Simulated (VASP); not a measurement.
# InGaP2 (P-4m2) in VASP: single point with PBE0

Aim: the single point of InGaP2 with PBE0.

All numbers are computed with VASP 6.6.1; they aren't measurements. Logs are shortened: lines on timing, memory, paths and dates and some standing lists are left out, and cuts for length are marked.

### 1 The cell of the first run

The structure is tetragonal, space group P-4m2 (No. 115). Conventional cell: a = 4.004 Å, b = 4.004 Å, c = 5.713 Å, α = 90.00°, β = 90.00°, γ = 90.00°. Within 3.2 Å of Ga (site symmetry -4m2) lie 4 P at 2.39 Å. P (site symmetry 2mm) has 2 Ga at 2.39 Å and 2 In at 2.53 Å within 3.2 Å. In (site symmetry -4m2) has 4 P at 2.53 Å within 3.3 Å.

### 2 Single point, PBE0

POSCAR

```
InGaP2
1.0
    4.0043304188      0.0000000000      0.0000000000
    0.0000000000      4.0043304188      0.0000000000
    0.0000000000      0.0000000000      5.7125961601
Ga P In
1 2 1
Direct
    0.0000000000      0.0000000000      0.0000000000
    0.0000000000      0.5000000000      0.2286480619
    0.5000000000      0.0000000000      0.7713519381
    0.5000000000      0.5000000000      0.5000000000
```

INCAR.step1

```
PREC = Accurate
ENCUT = 400
EDIFF = 1E-5
ISMEAR = 0
SIGMA = 0.01
LREAL = False
LASPH = True
NELM = 120
ALGO = Normal
ISIF = 2
LWAVE = True
LCHARG = False
GGA = PE
NBANDS = 26
GGA_COMPAT = False
```

INCAR.step2

```
PREC = Accurate
ENCUT = 400
EDIFF = 1E-6
ISMEAR = 0
SIGMA = 0.01
LREAL = False
LASPH = True
NELM = 120
ALGO = Normal
ISIF = 2
LWAVE = False
LCHARG = False
GGA = PE
LHFCALC = True
AEXX = 0.25
PRECFOCK = Normal
ISTART = 1
NBANDS = 26
GGA_COMPAT = False
```

KPOINTS

```
regular mesh
0
Gamma
  4 4 4
```

Potentials or basis: VASP PAW PBE potentials, release 64 (Ga_d, P, In_d).

On the command line:

```sh
cat potpaw_PBE.64/Ga_d/POTCAR potpaw_PBE.64/P/POTCAR potpaw_PBE.64/In_d/POTCAR > POTCAR
cp INCAR.step1 INCAR
mpirun -np 1 vasp_std > vasp.out
cp INCAR.step2 INCAR
mpirun -np 1 vasp_std > vasp.out
```

OUTCAR:

```text
PREC = Accurate
   ENCUT = 400
   EDIFF = 1E-6
   ISMEAR = 0
   LREAL = False
   LASPH = True
   NELM = 120
   ISIF = 2
   GGA = PE
   LHFCALC = True
   AEXX = 0.25
   PRECFOCK = Normal
   ISTART = 1

 ion  position               nearest neighbor table
   1  0.000  0.000  0.000-   2 2.39   3 2.39   2 2.39   3 2.39
   2  0.000  0.500  0.229-   1 2.39   1 2.39   4 2.53   4 2.53
   3  0.500  0.000  0.771-   1 2.39   1 2.39   4 2.53   4 2.53
   4  0.500  0.500  0.500-   2 2.53   3 2.53   3 2.53   2 2.53

  LATTYP: Found a simple tetragonal cell.
 ALAT       =     4.0043304188
 C/A-ratio  =     1.4266045912

  Lattice vectors:

 A1 = (   4.0043304188,   0.0000000000,   0.0000000000)
 A2 = (   0.0000000000,   4.0043304188,   0.0000000000)
 A3 = (   0.0000000000,   0.0000000000,   5.7125961601)

Analysis of symmetry for initial positions (statically):
=====================================================================
 Subroutine PRICEL returns:
 Original cell was already a primitive cell.

 Routine SETGRP: Setting up the symmetry group for a
 simple tetragonal supercell.

 Subroutine GETGRP returns: Found  8 space group operations
 (whereof  8 operations were pure point group operations)
 out of a pool of 16 trial point group operations.

The static configuration has the point symmetry D_2d.

Analysis of symmetry for dynamics (positions and initial velocities):
=====================================================================
 Subroutine PRICEL returns:
 Original cell was already a primitive cell.

 Routine SETGRP: Setting up the symmetry group for a
 simple tetragonal supercell.

 Subroutine GETGRP returns: Found  8 space group operations
 (whereof  8 operations were pure point group operations)
 out of a pool of 16 trial point group operations.

The dynamic configuration has the point symmetry D_2d.

 Subroutine INISYM returns: Found  8 space group operations
 (whereof  8 operations are pure point group operations),
 and found     1 'primitive' translations

----------------------------------------------------------------------------------------

                                     Primitive cell

  volume of cell :      91.5995

  direct lattice vectors                    reciprocal lattice vectors
     4.004330419  0.000000000  0.000000000     0.249729642  0.000000000  0.000000000
     0.000000000  4.004330419  0.000000000     0.000000000  0.249729642  0.000000000
     0.000000000  0.000000000  5.712596160     0.000000000  0.000000000  0.175051758

  length of vectors
     4.004330419  4.004330419  5.712596160     0.249729642  0.249729642  0.175051758

  position of ions in fractional coordinates (direct lattice)
     0.000000000  0.000000000  0.000000000
     0.000000000  0.500000000  0.228648062
     0.500000000  0.000000000  0.771351938
     0.500000000  0.500000000  0.500000000

  ion indices of the primitive-cell ions
   primitive index   ion index
                 1           1
                 2           2
                 3           3
                 4           4

----------------------------------------------------------------------------------------

 KPOINTS: regular mesh

Automatic generation of k-mesh.
 Grid dimensions read from file:
 generate k-points for:    4    4    4

 Generating k-lattice:

  Cartesian coordinates                     Fractional coordinates (reciprocal lattice)
     0.062432410  0.000000000  0.000000000     0.250000000  0.000000000  0.000000000
     0.000000000  0.062432410  0.000000000     0.000000000  0.250000000  0.000000000
     0.000000000  0.000000000  0.043762939     0.000000000  0.000000000  0.250000000

  Length of vectors
     0.062432410  0.062432410  0.043762939

  Shift w.r.t. Gamma in fractional coordinates (k-lattice)
     0.000000000  0.000000000  0.000000000

 Subroutine IBZKPT returns following result:
 ===========================================

 Found     18 irreducible k-points:

 Following reciprocal coordinates:
            Coordinates               Weight
  0.000000  0.000000  0.000000      1.000000
  0.250000  0.000000  0.000000      4.000000
  0.500000  0.000000  0.000000      2.000000
  0.250000  0.250000  0.000000      4.000000
  0.500000  0.250000  0.000000      4.000000
  0.500000  0.500000  0.000000      1.000000
[... 10 lines left out ...]
  0.500000  0.250000  0.500000      4.000000
  0.500000  0.500000  0.500000      1.000000
   k-points           NKPTS =     18   k-points in BZ     NKDIM =     64   number of bands    NBANDS=     26
   number of dos      NEDOS =    301   number of ions     NIONS =      4
   total plane-waves  NPLWV =  31360
   dimension x,y,z NGX =    28 NGY =   28 NGZ =   40
   dimension x,y,z NGXF=    56 NGYF=   56 NGZF=   80
   ions per type =               1   2   1
   NGX,Y,Z   is equivalent  to a cutoff of  11.62, 11.62, 11.64 a.u.
   NGXF,Y,Z  is equivalent  to a cutoff of  23.25, 23.25, 23.28 a.u.
 SYSTEM =  unknown system
   PREC   = accura    normal or accurate (medium, high low for compatibility)
   ISTART =      1    job   : 0-new  1-cont  2-samecut
   ICHARG =      0    charge: 1-file 2-atom 10-const
   ISPIN  =      1    spin polarized calculation?
   LNONCOLLINEAR =      F non collinear calculations
   LSORBIT =      F    spin-orbit coupling
   LASPH  =      T    aspherical Exc in radial PAW
   ENCUT  =  400.0 eV  29.40 Ry    5.42 a.u.   6.53  6.53  9.32*2*pi/ulx,y,z
   NELM   =    120;   NELMIN=  2; NELMDL=  0     # of ELM steps
   EDIFF  = 0.1E-05   stopping-criterion for ELM
   LREAL  =      F    real-space projection
   EDIFFG = 0.1E-04   stopping-criterion for IOM
   NSW    =      0    number of steps for IOM
   IBRION =     -1    ionic relax: 0-MD 1-quasi-New 2-CG
   NFREE  =      0    steps in history (QN), initial steepest desc. (CG)
   ISIF   =      2    stress and relaxation
   ISYM   =      3    0-nonsym 1-usesym 2-fastsym
   POTIM  = 0.5000    time-step for ionic-motion
   TEBEG  =    0.0;   TEEND  =   0.0 temperature during run
   PSTRESS=    0.0 pullay stress
   NELECT =      36.0000    total number of electrons
   NUPDOWN=      -1.0000    fix difference up-down
   EMIN   =  10.00;   EMAX   =-10.00  energy-range for DOS
   EFERMI =   0.00;   METHOD = LEGACY
   ISMEAR =     0;   SIGMA  =   0.01  broadening in eV -4-tet -1-fermi 0-gaus
   EFERMI_NEDOS =   21; number of points for ismear=-14 and -15
   IALGO  =     38    algorithm
   IMIX   =      1    mixing-type and parameters
     AMIX     =   0.40;   BMIX     =  1.00
     AMIX_MAG =   1.60;   BMIX_MAG =  1.00
  volume/ion in A,a.u.               =      22.90       154.54
  Fermi-wavevector in a.u.,A,eV,Ry     =   1.199162  2.266088 19.565037  1.437990
  Thomas-Fermi vector in A             =   2.335032
   LORBIT       =      0    0 simple, 1 ext, 2 COOP (PROOUT), +10 PAW based schemes
   GGA     = PE    functional components
   LHFCALC =     T    Hartree Fock is set to
   PRECFOCK=normal    Normal, Fast or Accurate (Low or Medium for compatibility)
   ENCUT4O =  -1.0   cutoff for four orbital integrals eV
   NKREDX  =     1    reduce k-point grid by
   NKREDY  =     1    reduce k-point grid by
   NKREDZ  =     1    reduce k-point grid by
   AEXX    =    0.2500 exact exchange contribution
   HFSCREEN=    0.0000 screening length (either q_TF or 0.3 A-1)
   HFSCREENC=   0.0000 screening length for correlation (either q_TF or 0.3 A-1)
   ENCUTFOCK=  -1.0 apply spherical cutoff to Coloumb kernel
   IVDW    =     0    specifies the selected vdW correction
   LEPSILON=     F    determine dielectric tensor
   LRPA    =     F    only Hartree local field effects (RPA)
 non-spin polarized calculation
 Gauss-broadening in eV      SIGMA  =   0.01
  energy-cutoff  :      400.00
  volume of cell :       91.60
 maximum number of plane-waves:      1696
 NGX is ok and might be reduce to    28
  NGX = 20; NGY = 20; NGZ = 28

 number of electron      36.0000038 magnetization

 Free energy of the ion-electron system (eV)
  ---------------------------------------------------
  ext. energy  EPLUGINS =         0.00000000
  ---------------------------------------------------
  free energy    TOTEN  =       -22.43420560 eV

  energy without entropy =      -22.43420560  energy(sigma->0) =      -22.43420560

 E-fermi :   4.2228     XC(G=0):  -7.5141

 val. band max:        4.1359552129   @ k =   0.0000   0.0000   0.0000
 cond. band min:       6.5808185635   @ k =   0.0000   0.0000   0.0000
 fundamental gap:      2.4448633506
 Fermi energy:         4.2228402758

 k-point     1 :       0.0000    0.0000    0.0000
  band No.  band energies     occupation
      1     -13.1281      2.00000
      2     -13.0757      2.00000
      3     -13.0757      2.00000
      4     -13.0323      2.00000
      5     -12.9848      2.00000
      6     -11.9253      2.00000
[... 18 lines left out ...]
     25      14.3202      0.00000
     26      15.1737      0.00000

 k-point     2 :       0.2500    0.0000    0.0000
  band No.  band energies     occupation
      1     -13.1185      2.00000
      2     -13.0866      2.00000
      3     -13.0748      2.00000
      4     -13.0259      2.00000
      5     -12.9890      2.00000
      6     -11.8967      2.00000
[... 18 lines left out ...]
     25      13.5533      0.00000
     26      13.9052      0.00000

 k-point     3 :       0.5000    0.0000    0.0000
  band No.  band energies     occupation
      1     -13.1152      2.00000
      2     -13.0920      2.00000
      3     -13.0738      2.00000
      4     -13.0186      2.00000
      5     -12.9933      2.00000
      6     -11.8858      2.00000
[... 18 lines left out ...]
     25      11.9081      0.00000
     26      12.1223      0.00000

 k-point     4 :       0.2500    0.2500    0.0000
  band No.  band energies     occupation
      1     -13.1137      2.00000
      2     -13.0970      2.00000
      3     -13.0669      2.00000
      4     -13.0225      2.00000
      5     -12.9942      2.00000
      6     -11.8749      2.00000
[... 18 lines left out ...]
     25      12.3740      0.00000
     26      12.6455      0.00000

 k-point     5 :       0.5000    0.2500    0.0000
  band No.  band energies     occupation
      1     -13.1156      2.00000
      2     -13.1036      2.00000
      3     -13.0575      2.00000
      4     -13.0171      2.00000
      5     -12.9991      2.00000
      6     -11.8747      2.00000
[... 18 lines left out ...]
     25      14.1977      0.00000
     26      14.5020      0.00000

 k-point     6 :       0.5000    0.5000    0.0000
  band No.  band energies     occupation
      1     -13.1161      2.00000
      2     -13.1161      2.00000
      3     -13.0407      2.00000
      4     -13.0147      2.00000
      5     -13.0050      2.00000
      6     -11.8640      2.00000
[... 253 lines left out ...]
 k-point    15 :       0.5000    0.0000    0.5000
  band No.  band energies     occupation
      1     -13.1174      2.00000
      2     -13.0922      2.00000
      3     -13.0744      2.00000
      4     -13.0182      2.00000
      5     -12.9938      2.00000
      6     -11.8966      2.00000
[... 18 lines left out ...]
     25      13.2544      0.00000
     26      13.5725      0.00000

 k-point    16 :       0.2500    0.2500    0.5000
  band No.  band energies     occupation
      1     -13.1145      2.00000
      2     -13.0958      2.00000
      3     -13.0671      2.00000
      4     -13.0217      2.00000
      5     -12.9941      2.00000
      6     -11.8872      2.00000
[... 18 lines left out ...]
     25      11.5944      0.00000
     26      12.1251      0.00000

 k-point    17 :       0.5000    0.2500    0.5000
  band No.  band energies     occupation
      1     -13.1158      2.00000
      2     -13.1026      2.00000
      3     -13.0577      2.00000
      4     -13.0164      2.00000
      5     -12.9990      2.00000
      6     -11.8853      2.00000
[... 18 lines left out ...]
     25      13.0130      0.00000
     26      13.7969      0.00000

 k-point    18 :       0.5000    0.5000    0.5000
  band No.  band energies     occupation
      1     -13.1144      2.00000
      2     -13.1144      2.00000
      3     -13.0410      2.00000
      4     -13.0138      2.00000
      5     -13.0044      2.00000
      6     -11.8743      2.00000
[... 18 lines left out ...]
     25      11.7139      0.00000
     26      11.8771      0.00000

------------------------ aborting loop because EDIFF is reached ----------------------------------------

  FORCE on cell =-STRESS in cart. coord.  units (eV):
  Direction    XX          YY          ZZ          XY          YZ          ZX
  --------------------------------------------------------------------------------------
  -------------------------------------------------------------------------------------
  Total       -0.0509179     -0.0509179     -0.4255451      0.0000000      0.0000000      0.0000000
  in kB       -0.8906108     -0.8906108     -7.4432537      0.0000000      0.0000000      0.0000000
  external PRESSURE =      -3.0748251 kB  Pullay stress =       0.0000000 kB

 VOLUME and BASIS-vectors are now :
 -----------------------------------------------------------------------------
  energy-cutoff  :      400.00
  volume of cell :       91.60
      direct lattice vectors                 reciprocal lattice vectors
     4.004330419  0.000000000  0.000000000     0.249729642  0.000000000  0.000000000
     0.000000000  4.004330419  0.000000000     0.000000000  0.249729642  0.000000000
     0.000000000  0.000000000  5.712596160     0.000000000  0.000000000  0.175051758

 POSITION                                       TOTAL-FORCE (eV/Angst)
 -----------------------------------------------------------------------------------
      0.00000      0.00000      0.00000        -0.000000      0.000000      0.000000
      0.00000      2.00217      1.30617         0.000000      0.000000      0.056934
      2.00217      0.00000      4.40642         0.000000      0.000000     -0.056934
      2.00217      2.00217      2.85630        -0.000000      0.000000      0.000000
 -----------------------------------------------------------------------------------
    total drift:                               -0.000010      0.000004      0.000012

  FREE ENERGIE OF THE ION-ELECTRON SYSTEM (eV)
  ---------------------------------------------------
  free  energy   TOTEN  =       -22.4342055993 eV

  energy  without entropy=      -22.4342055993  energy(sigma->0) =      -22.43420560
```

Run time: 66 min. Hardware: 1 thread of Intel Xeon 8259CL, shared host; peak memory 0.21 GiB.

What came out:

* Free energy: -22.4342 eV
* Pressure: -0.3 GPa
* Largest force: 0.057 eV/Å
* Band gap on the k mesh: 2.44 eV

Forces in eV/Å, atoms in the order of the input:
```
Ga   0.000  0.000  0.000
P    0.000  0.000  0.057
P    0.000  0.000 -0.057
In   0.000  0.000  0.000
```

Stress tensor (GPa, compression positive):
```
-0.09  0.00  0.00
 0.00 -0.09  0.00
 0.00  0.00 -0.74
```

Caveat: the PAW data sets were made with another functional, which shifts forces and pressure a little; spin-orbit coupling is left out, which moves the levels of the heavy elements.
